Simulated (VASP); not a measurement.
# Y7Br3O2 (I4/mmm) in VASP: single point with r2SCAN

Aim: the single point of Y7Br3O2 with r2SCAN.

Program: VASP 6.6.1. These are calculated values, not measurements. Logs are shortened: lines on timing, memory, paths and dates and some standing lists are left out, and cuts for length are marked.

### Step 1. The cell of the first run

Symmetry: I4/mmm, No. 139, tetragonal system. Conventional cell: a = 4.675 Å, b = 4.675 Å, c = 25.038 Å, α = 90.00°, β = 90.00°, γ = 90.00°. O (site symmetry 4mm) has 6 Y at 2.33 to 2.34 Å within 3.1 Å. Within 4.2 Å of Br (site symmetry 4mm) lie 9 Y at 3.18 to 3.31 Å and 4 O at 4.05 Å. Within 4.3 Å of Br (site symmetry 4/mmm) lie 12 Y at 3.30 to 3.31 Å and 8 O at 4.05 Å. Within 3.1 Å of Y (site symmetry 2mm) lie 2 O at 2.34 Å. Y (site symmetry 4/mmm) has 2 O at 2.34 Å within 3.1 Å. Within 3.4 Å of Y (site symmetry 4mm) lie 1 O at 2.33 Å and 5 Br at 3.18 to 3.31 Å and 4 Y at 3.30 Å.

### Step 2. Single point, r2SCAN

POSCAR

```
Y7Br3O2
1.0
    0.0000000000      4.6750630000      0.0000000000
    4.6750630000      0.0000000000      0.0000000000
    2.3375310000      2.3375310000    -12.5189720000
O Br Y
2 3 7
Direct
    0.0933000000      0.0933000000      0.8134000000
    0.9067000000      0.9067000000      0.1866000000
    0.3134000000      0.3134000000      0.3732000000
    0.6866000000      0.6866000000      0.6268000000
    0.5000000000      0.5000000000      0.0000000000
    0.5933000000      0.0933000000      0.8134000000
    0.0933000000      0.5933000000      0.8134000000
    0.4067000000      0.9067000000      0.1866000000
    0.9067000000      0.4067000000      0.1866000000
    0.0000000000      0.0000000000      0.0000000000
    0.1865000000      0.1865000000      0.6270000000
    0.8135000000      0.8135000000      0.3730000000
```

INCAR.step1

```
PREC     = Accurate       # precision mode
ENCUT    = 520            # plane-wave cutoff, eV
ISMEAR   = -1             # smearing method
SIGMA    = 0.0818         # smearing width, eV
LREAL    = F              # projectors in reciprocal space
LASPH    = T              # aspherical terms in the spheres
NELM     = 80             # most SCF steps
NBANDS   = 67             # bands
GGA      = PE             # functional
ALGO     = Normal         # electronic algorithm
EDIFF    = 1E-4           # SCF threshold, eV
LWAVE    = T              # write WAVECAR
LCHARG   = F              # write CHGCAR
KPAR     = 2
```

INCAR.step2

```
PREC     = Accurate       # precision mode
ENCUT    = 520            # plane-wave cutoff, eV
EDIFF    = 1E-6           # SCF threshold, eV
ISMEAR   = -1             # smearing method
SIGMA    = 0.0818         # smearing width, eV
LREAL    = F              # projectors in reciprocal space
LASPH    = T              # aspherical terms in the spheres
NELM     = 80             # most SCF steps
ALGO     = Normal         # electronic algorithm
ISIF     = 2              # what is computed and relaxed
LWAVE    = F              # write WAVECAR
LCHARG   = T              # write CHGCAR
METAGGA  = R2SCAN         # meta-GGA
LMIXTAU  = T            
LVHAR    = T            
NBANDS   = 67             # bands
ISTART   = 1            
KPAR     = 2
```

KPOINTS

```
regular mesh
0
Gamma
  7 7 7
```

Potentials or basis: VASP PAW PBE potentials, release 64 (O, Br, Y_sv).

Command:

```bash
$ cat potpaw_PBE.64/O/POTCAR potpaw_PBE.64/Br/POTCAR potpaw_PBE.64/Y_sv/POTCAR > POTCAR
$ cp INCAR.step1 INCAR
$ mpirun -np 2 vasp_std > vasp.out
$ cp INCAR.step2 INCAR
$ mpirun -np 2 vasp_std > vasp.out
```

OUTCAR:

```text
PREC = Accurate
   ENCUT = 520
   EDIFF = 1E-6
   ISMEAR = -1
   LREAL = F
   LASPH = T
   NELM = 80
   ISIF = 2
   METAGGA = R2SCAN
   ISTART = 1

 ion  position               nearest neighbor table
   1  0.093  0.093  0.813-  11 2.33  10 2.34   6 2.34   7 2.34   7 2.34   6 2.34
   2  0.907  0.907  0.187-  12 2.33  10 2.34   8 2.34   9 2.34   9 2.34   8 2.34
   3  0.313  0.313  0.373-  11 3.18   9 3.30   8 3.30   8 3.30   9 3.30  12 3.31  12 3.31  12 3.31
                            12 3.31
   4  0.687  0.687  0.627-  12 3.18   7 3.30   6 3.30   6 3.30   7 3.30  11 3.31  11 3.31  11 3.31
                            11 3.31
   5  0.500  0.500  0.000-   6 3.30   7 3.30   8 3.30   9 3.30   7 3.30   6 3.30   8 3.30   9 3.30
                            10 3.31  10 3.31  10 3.31  10 3.31
   6  0.593  0.093  0.813-   1 2.34   1 2.34  11 3.30  11 3.30  10 3.30   4 3.30   5 3.30   5 3.30
                             4 3.30  10 3.30   7 3.31   7 3.31   7 3.31   7 3.31
   7  0.093  0.593  0.813-   1 2.34   1 2.34  11 3.30  11 3.30  10 3.30   4 3.30   5 3.30   4 3.30
                            10 3.30   5 3.30   6 3.31   6 3.31   6 3.31   6 3.31
   8  0.407  0.907  0.187-   2 2.34   2 2.34  12 3.30  12 3.30   3 3.30   5 3.30  10 3.30   3 3.30
                             5 3.30  10 3.30   9 3.31   9 3.31   9 3.31   9 3.31
   9  0.907  0.407  0.187-   2 2.34   2 2.34  12 3.30  12 3.30   3 3.30   5 3.30  10 3.30  10 3.30
                             5 3.30   3 3.30   8 3.31   8 3.31   8 3.31   8 3.31
  10  0.000  0.000  0.000-   1 2.34   2 2.34   6 3.30   7 3.30   8 3.30   9 3.30   6 3.30   7 3.30
                             9 3.30   8 3.30   5 3.31   5 3.31   5 3.31   5 3.31
  11  0.187  0.187  0.627-   1 2.33   3 3.18   6 3.30   7 3.30   7 3.30   6 3.30   4 3.31   4 3.31
                             4 3.31   4 3.31
  12  0.813  0.813  0.373-   2 2.33   4 3.18   8 3.30   9 3.30   8 3.30   9 3.30   3 3.31   3 3.31
                             3 3.31   3 3.31

  LATTYP: Found a body centered tetragonal cell.
 ALAT       =     4.6750630000
 C/A-ratio  =     5.3556377743

  Lattice vectors:

 A1 = (  -2.3375310000,   2.3375320000,  12.5189720000)
 A2 = (   2.3375320000,  -2.3375310000,  12.5189720000)
 A3 = (   2.3375310000,   2.3375310000, -12.5189720000)

Analysis of symmetry for initial positions (statically):
=====================================================================
 Subroutine PRICEL returns:
 Original cell was already a primitive cell.

 Routine SETGRP: Setting up the symmetry group for a
 body centered tetragonal supercell.

 Subroutine GETGRP returns: Found 16 space group operations
 (whereof 16 operations were pure point group operations)
 out of a pool of 16 trial point group operations.

The static configuration has the point symmetry D_4h.

Analysis of symmetry for dynamics (positions and initial velocities):
=====================================================================
 Subroutine PRICEL returns:
 Original cell was already a primitive cell.

 Routine SETGRP: Setting up the symmetry group for a
 body centered tetragonal supercell.

 Subroutine GETGRP returns: Found 16 space group operations
 (whereof 16 operations were pure point group operations)
 out of a pool of 16 trial point group operations.

The dynamic configuration has the point symmetry D_4h.

 Subroutine INISYM returns: Found 16 space group operations
 (whereof 16 operations are pure point group operations),
 and found     1 'primitive' translations

----------------------------------------------------------------------------------------

                                     Primitive cell

  volume of cell :     273.6173

  direct lattice vectors                    reciprocal lattice vectors
     0.000000000  4.675063000  0.000000000     0.000000000  0.213900861  0.039939373
     4.675063000  0.000000000  0.000000000     0.213900861  0.000000000  0.039939373
     2.337531000  2.337531000-12.518972000     0.000000000  0.000000000 -0.079878763

  length of vectors
     4.675063000  4.675063000 12.948079483     0.217597637  0.217597637  0.079878763

  position of ions in fractional coordinates (direct lattice)
     0.093300000  0.093300000  0.813400000
     0.906700000  0.906700000  0.186600000
     0.313400000  0.313400000  0.373200000
     0.686600000  0.686600000  0.626800000
     0.500000000  0.500000000  0.000000000
     0.593300000  0.093300000  0.813400000
     0.093300000  0.593300000  0.813400000
[... 33 lines left out ...]
     0.030557266  0.000000000  0.005705625     0.000000000  0.142857143  0.000000000
     0.000000000  0.000000000 -0.011411252     0.000000000  0.000000000  0.142857143

  Length of vectors
     0.031085377  0.031085377  0.011411252

  Shift w.r.t. Gamma in fractional coordinates (k-lattice)
     0.000000000  0.000000000  0.000000000

 Subroutine IBZKPT returns following result:
 ===========================================

 Found     40 irreducible k-points:

 Following reciprocal coordinates:
            Coordinates               Weight
  0.000000  0.000000  0.000000      1.000000
  0.142857  0.000000  0.000000      8.000000
  0.285714  0.000000  0.000000      8.000000
  0.428571  0.000000 -0.000000      8.000000
  0.142857  0.142857  0.000000      8.000000
  0.285714  0.142857 -0.000000     16.000000
[... 16 lines left out ...]
  0.285714  0.285714  0.142857      8.000000
  0.428571  0.285714  0.142857     16.000000
 [... further k-points ...]
   k-points           NKPTS =     40   k-points in BZ     NKDIM =     40   number of bands    NBANDS=     67
   number of dos      NEDOS =    301   number of ions     NIONS =     12
   total plane-waves  NPLWV = 124416
   dimension x,y,z NGX =    36 NGY =   36 NGZ =   96
   dimension x,y,z NGXF=    72 NGYF=   72 NGZF=  192
   ions per type =               2   3   7
   NGX,Y,Z   is equivalent  to a cutoff of  12.80, 12.80, 12.33 a.u.
   NGXF,Y,Z  is equivalent  to a cutoff of  25.60, 25.60, 24.65 a.u.
 SYSTEM =  unknown system
   PREC   = accura    normal or accurate (medium, high low for compatibility)
   ISTART =      1    job   : 0-new  1-cont  2-samecut
   ICHARG =      0    charge: 1-file 2-atom 10-const
   ISPIN  =      1    spin polarized calculation?
   LNONCOLLINEAR =      F non collinear calculations
   LSORBIT =      F    spin-orbit coupling
   LASPH  =      T    aspherical Exc in radial PAW
   ENCUT  =  520.0 eV  38.22 Ry    6.18 a.u.   8.69  8.69 24.07*2*pi/ulx,y,z
   NELM   =     80;   NELMIN=  2; NELMDL=  0     # of ELM steps
   EDIFF  = 0.1E-05   stopping-criterion for ELM
   LREAL  =      F    real-space projection
   EDIFFG = 0.1E-04   stopping-criterion for IOM
   NSW    =      0    number of steps for IOM
   IBRION =     -1    ionic relax: 0-MD 1-quasi-New 2-CG
   NFREE  =      0    steps in history (QN), initial steepest desc. (CG)
   ISIF   =      2    stress and relaxation
   ISYM   =      2    0-nonsym 1-usesym 2-fastsym
   POTIM  = 0.5000    time-step for ionic-motion
   TEBEG  =    0.0;   TEEND  =   0.0 temperature during run
   PSTRESS=    0.0 pullay stress
   NELECT =     110.0000    total number of electrons
   NUPDOWN=      -1.0000    fix difference up-down
   EMIN   =  10.00;   EMAX   =-10.00  energy-range for DOS
   EFERMI =   0.00;   METHOD = LEGACY
   ISMEAR =    -1;   SIGMA  =   0.08  broadening in eV -4-tet -1-fermi 0-gaus
   EFERMI_NEDOS =   21; number of points for ismear=-14 and -15
   IALGO  =     38    algorithm
   IMIX   =      4    mixing-type and parameters
     AMIX     =   0.40;   BMIX     =  1.00
     AMIX_MAG =   1.60;   BMIX_MAG =  1.00
  volume/ion in A,a.u.               =      22.80       153.87
  Fermi-wavevector in a.u.,A,eV,Ry     =   1.208253  2.283267 19.862807  1.459875
  Thomas-Fermi vector in A             =   2.343866
   LORBIT       =      0    0 simple, 1 ext, 2 COOP (PROOUT), +10 PAW based schemes
   METAGGA = R2SCAN    functional components
   LHFCALC =     F    Hartree Fock is set to
   AEXX    =    0.0000 exact exchange contribution
   IVDW    =     0    specifies the selected vdW correction
   LEPSILON=     F    determine dielectric tensor
   LRPA    =     F    only Hartree local field effects (RPA)
 non-spin polarized calculation
  energy-cutoff  :      520.00
  volume of cell :      273.62
 maximum number of plane-waves:      7407
   NGX = 17   NGY = 17   NGZ = 49

 number of electron     109.9999996 magnetization

 Free energy of the ion-electron system (eV)
  ---------------------------------------------------
  ext. energy  EPLUGINS =         0.00000000
  ---------------------------------------------------
  free energy    TOTEN  =      -205.03837299 eV

  energy without entropy =     -204.70843136  energy(sigma->0) =     -204.87340218

 E-fermi :   5.4963     XC(G=0): -10.6370

 val. band max:        5.4951740555   @ k =   0.2857   0.0000   0.1429
 cond. band min:       5.4968870802   @ k =   0.4286   0.0000   0.1429
 fundamental gap:      0.0017130247
 Fermi energy:         5.4963470841

 k-point     1 :       0.0000    0.0000    0.0000
  band No.  band energies     occupation
      1     -39.6793      2.00000
      2     -39.6777      2.00000
      3     -38.9745      2.00000
      4     -38.9047      2.00000
      5     -38.8382      2.00000
      6     -38.7710      2.00000
[... 1669 lines left out ...]
     66       7.4698      0.00000
     67       7.5862      0.00000

 [... further k-points ...]

------------------------ aborting loop because EDIFF is reached ----------------------------------------

  FORCE on cell =-STRESS in cart. coord.  units (eV):
  Direction    XX          YY          ZZ          XY          YZ          ZX
  --------------------------------------------------------------------------------------
  -------------------------------------------------------------------------------------
  Total        3.1973654      3.1973654      4.7382788      0.0000000      0.0000002      0.0000002
  in kB       18.7223024     18.7223024     27.7451827      0.0000000      0.0000011      0.0000011
  external PRESSURE =      21.7299291 kB  Pullay stress =       0.0000000 kB

 VOLUME and BASIS-vectors are now :
 -----------------------------------------------------------------------------
  energy-cutoff  :      520.00
  volume of cell :      273.62
      direct lattice vectors                 reciprocal lattice vectors
     0.000000000  4.675063000  0.000000000     0.000000000  0.213900861  0.039939373
     4.675063000  0.000000000  0.000000000     0.213900861  0.000000000  0.039939373
     2.337531000  2.337531000-12.518972000     0.000000000  0.000000000 -0.079878763

 POSITION                                       TOTAL-FORCE (eV/Angst)
 -----------------------------------------------------------------------------------
      2.33753      2.33753    -10.18293         0.000000      0.000000      0.212084
      4.67506      4.67506     -2.33604        -0.000000     -0.000000     -0.212084
      2.33753      2.33753     -4.67208        -0.000000     -0.000000     -0.009301
      4.67506      4.67506     -7.84689         0.000000      0.000000      0.009301
      2.33753      2.33753      0.00000         0.000000      0.000000      0.000000
      2.33753      4.67506    -10.18293        -0.000000     -0.000000     -0.007013
      4.67506      2.33753    -10.18293        -0.000000     -0.000000     -0.007013
      4.67506      2.33753     -2.33604         0.000000      0.000000      0.007013
      2.33753      4.67506     -2.33604         0.000000      0.000000      0.007013
      0.00000      0.00000      0.00000         0.000000      0.000000      0.000000
      2.33753      2.33753     -7.84940         0.000000      0.000000      1.422428
      4.67506      4.67506     -4.66958        -0.000000     -0.000000     -1.422428
 -----------------------------------------------------------------------------------
    total drift:                               -0.000000      0.000000      0.000000

  FREE ENERGIE OF THE ION-ELECTRON SYSTEM (eV)
  ---------------------------------------------------
  free  energy   TOTEN  =      -205.0383729894 eV

  energy  without entropy=     -204.7084313630  energy(sigma->0) =     -204.87340218
```

Wall time 15 min (2 MPI ranks of AMD EPYC 9R45 (Zen 5), shared host); peak memory 0.75 GiB.

Results:

| Quantity | Value |
| --- | --- |
| Free energy | -205.0384 eV |
| Pressure | 2.2 GPa |
| Largest force | 1.422 eV/Å |
| Band gap on the k mesh | zero (bands 55 and 56 overlap by 1.49 eV) |

Forces in eV/Å, atoms in the order of the input:
```
O    0.000  0.000  0.212
O    0.000  0.000 -0.212
Br   0.000  0.000 -0.009
Br   0.000  0.000  0.009
Br   0.000  0.000  0.000
Y    0.000  0.000 -0.007
Y    0.000  0.000 -0.007
Y    0.000  0.000  0.007
Y    0.000  0.000  0.007
Y    0.000  0.000  0.000
Y    0.000  0.000  1.422
Y    0.000  0.000 -1.422
```

Stress tensor (GPa, compression positive):
```
1.87 0.00 0.00
0.00 1.87 0.00
0.00 0.00 2.77
```

Caveat: the PAW data sets were made with another functional, which shifts forces and pressure a little.
